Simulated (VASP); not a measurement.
Wanted: the native input for a VASP 6.6.1 run.

```yaml
Task: single point
Functional: r2SCAN
Potentials_or_basis: VASP PAW PBE potentials, release 64 (Co)
Cutoff: 520 eV
k_mesh: 16 × 16 × 16
Occupations: fermi-dirac, width 0.1 eV
Spin: no spin polarisation
Dipole_correction: no
Further_INCAR_settings: ALGO = Normal; EDIFF = 1e-06; NBANDS = 10
```

Crystal: Co.

```
Co
1.0
     2.22174    0.00000    0.00000
     0.00000    2.22174    0.00000
     0.00000    0.00000    2.22174
Co
1
Direct
  0.00000 0.00000 0.00000
```

This cell differs from its parent crystal: volume scaled by 0.96.

These files were run (other wordings do the same):

POSCAR

```
Co
1.0
    2.2217351727      0.0000000000      0.0000000000
    0.0000000000      2.2217351727      0.0000000000
    0.0000000000      0.0000000000      2.2217351727
Co
1
Direct
    0.0000000000      0.0000000000      0.0000000000
```

INCAR.step1

```
PREC = Accurate
ENCUT = 520
ISMEAR = -1
SIGMA = 0.1
LREAL = False
LASPH = True
NELM = 100
NBANDS = 10
GGA = PE
ALGO = Normal
EDIFF = 1E-4
LWAVE = True
LCHARG = False
```

INCAR.step2

```
PREC = Accurate
ENCUT = 520
EDIFF = 1E-6
ISMEAR = -1
SIGMA = 0.1
LREAL = False
LASPH = True
NELM = 100
ALGO = Normal
ISIF = 2
LWAVE = False
LCHARG = False
METAGGA = R2SCAN
LMIXTAU = True
NBANDS = 10
ISTART = 1
```

KPOINTS

```
regular mesh
0
Gamma
  16 16 16
```

Potentials or basis: VASP PAW PBE potentials, release 64 (Co).

Command:

```console
$ cat potpaw_PBE.64/Co/POTCAR > POTCAR
$ cp INCAR.step1 INCAR
$ mpirun -np 1 vasp_std > vasp.out
$ cp INCAR.step2 INCAR
$ mpirun -np 1 vasp_std > vasp.out
```

It gave:

```yaml
Pressure: 8.9 GPa
```

Caveat: the PAW data sets were made with another functional, which shifts forces and pressure a little; the run has no spin polarisation.

It took 63 s on 1 thread of AMD EPYC 7R13 Processor (Zen 3), with other jobs on the host, peak memory 0.1 GiB.
